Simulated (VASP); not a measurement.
Al10Ga6As7 (an interface model), 23 atoms in the cell. The cell holds layers of an interface, 23 atoms: a = 3.997 Å, b = 3.997 Å, c = 29.252 Å, α = 90.00°, β = 90.00°, γ = 90.00°. 

- Program: VASP 6.6.1
- Task: single point
- Functional: PBEsol
- Potentials or basis: VASP PAW PBE potentials, release 64 (As, Ga_d, Al)
- Cutoff: 400 eV
- k mesh: 8 × 8 × 1
- Occupations: gaussian, width 0.1 eV
- Spin: no spin polarisation
- Dipole correction: no
- Further INCAR settings: ALGO = Normal; EDIFF = 1e-06; NBANDS = 88

Potentials or basis: VASP PAW PBE potentials, release 64 (As, Ga_d, Al).

The run is started by

```sh
$ cat potpaw_PBE.64/As/POTCAR potpaw_PBE.64/Ga_d/POTCAR potpaw_PBE.64/Al/POTCAR > POTCAR
$ mpirun -np 1 vasp_std > vasp.out
```

Hardware: 1 thread of Oxide Virtual Turin-like Processor, with other jobs on the host.

Q: Estimate the wall time of this run.

A: It took 15 min on 1 thread of Oxide Virtual Turin-like Processor (shared host), peak memory 0.54 GiB. Counts: scf iterations 18, k points 15.
